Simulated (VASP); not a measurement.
A run of VASP 6.6.1 is set up as follows.

File POSCAR:

```
AlFe
1.0
    2.9077674890      0.0000000000      0.0000000000
    0.0000000000      2.9077674890      0.0000000000
    0.0000000000      0.0000000000      2.9077674890
Fe Al
1 1
Direct
    0.0000000000      0.0000000000      0.0000000000
    0.5000000000      0.5000000000      0.5000000000
```

The input INCAR.step1:

```
ALGO     = Normal         # electronic algorithm
EDIFF    = 1E-5           # SCF threshold, eV
ENCUT    = 520            # plane-wave cutoff, eV
GGA      = PE             # functional
ISIF     = 2              # what is computed and relaxed
ISMEAR   = -1             # smearing method
LASPH    = T              # aspherical terms in the spheres
LCHARG   = F              # write CHGCAR
LREAL    = F              # projectors in reciprocal space
LWAVE    = T              # write WAVECAR
NBANDS   = 12             # bands
NELM     = 100            # most SCF steps
PREC     = Accurate       # precision mode
SIGMA    = 0.1            # smearing width, eV
```

INCAR.step2

```
ALGO     = Normal         # electronic algorithm
EDIFF    = 1E-6           # SCF threshold, eV
ENCUT    = 520            # plane-wave cutoff, eV
GGA      = PE             # functional
HFSCREEN = 0.2079         # screening, 1/A
ISIF     = 2              # what is computed and relaxed
ISMEAR   = -1             # smearing method
ISTART   = 1            
LASPH    = T              # aspherical terms in the spheres
LCHARG   = F              # write CHGCAR
LHFCALC  = T              # exact exchange
LREAL    = F              # projectors in reciprocal space
LWAVE    = F              # write WAVECAR
NBANDS   = 12             # bands
NELM     = 100            # most SCF steps
PREC     = Accurate       # precision mode
PRECFOCK = Normal       
SIGMA    = 0.1            # smearing width, eV
```

Contents of KPOINTS:

```
k-points
0
Gamma
  4 4 4
```

Potentials or basis: VASP PAW PBE potentials, release 64 (Fe, Al).

The run is started by

```console
$ cat potpaw_PBE.64/Fe/POTCAR potpaw_PBE.64/Al/POTCAR > POTCAR
$ cp INCAR.step1 INCAR
$ mpirun -np 1 vasp_std > vasp.out
$ cp INCAR.step2 INCAR
$ mpirun -np 1 vasp_std > vasp.out
```

Problem. Estimate the band gap on the k mesh.

Solution. Zero (an odd number of electrons rules out a gap without spin polarisation).

Problem. Estimate the pressure.

Solution. -16.0 GPa.

Caveat: the k points lie up to 0.54 Å⁻¹ apart, too coarse for converged energies and pressures of a metal; the PAW data sets were made with another functional, which shifts forces and pressure a little; the run has no spin polarisation. Spin polarisation is off, so any magnetic state and its effect on volume and gap are missing.

Timing: the HSE06 single point behind this (2 atoms in its input) took 2.3 min of wall time on one MPI rank of Intel Xeon 6975P-C (Granite Rapids). The host was shared with other jobs, which can slow a run.
